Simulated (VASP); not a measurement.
Write the native input for VASP 6.6.1 that does the following.

- Task: single point
- Functional: PBE
- Potentials or basis: VASP PAW PBE potentials, release 64 (Pb_d, O)
- Cutoff: 520 eV
- k mesh: 8 × 8 × 6
- Occupations: gaussian, width 0.02 eV
- Spin: no spin polarisation
- Dipole correction: no
- Further INCAR settings: ALGO = Normal; EDIFF = 1e-06; NBANDS = 28

The structure of PbO lies in POSCAR:

```
PbO
1.0
    3.8017918080     -0.0003974400      0.0387106560
   -0.0003974400      3.8112906240      0.0155399040
    0.0489142800      0.0196360200      4.8852007200
Pb O
2 2
Direct
   -0.0015981145      0.4975677000      0.2403430088
    0.5015981145      0.0024323000      0.7596569912
    0.0037452700      0.0045091023      0.0041300237
    0.4962547300      0.4954908977     -0.0041300237
```

This cell differs from its parent crystal: strained and its atoms moved.

One way to write it, as run:

INCAR

```
SYSTEM = PbO
PREC = Accurate
ENCUT = 520
EDIFF = 1E-6
ISMEAR = 0
SIGMA = 0.02
LREAL = .False.
LASPH = .True.
NELM = 60
ALGO = Normal
ISIF = 2
LWAVE = .False.
LCHARG = .True.
GGA = PE
LELF = .True.
LVHAR = .True.
NBANDS = 28
```

KPOINTS

```
Automatic mesh
0
Gamma
  8 8 6
  0 0 0
```

Potentials or basis: VASP PAW PBE potentials, release 64 (Pb_d, O).

Run with:

```bash
$ cat potpaw_PBE.64/Pb_d/POTCAR potpaw_PBE.64/O/POTCAR > POTCAR
$ mpirun -np 1 vasp_std > vasp.out
```

Results of the run:

```
Pressure               : 17.0 GPa
Largest force          : 1.803 eV/Å
Band gap on the k mesh : 0.82 eV (least direct gap 2.40 eV)
```

Caveat: the cell differs from its parent crystal (strained and its atoms moved); the stress differs along the axes, from 14 to 20 GPa; spin-orbit coupling is left out, which moves the levels of the heavy elements; forces of over 1 eV/Å act on the atoms, so gaps and moduli don't describe the material at rest.

Wall time 2.7 min on 1 thread of Intel(R) Xeon(R) Platinum 8559C (Emerald Rapids), with other jobs on the host, peak memory 0.4 GiB.
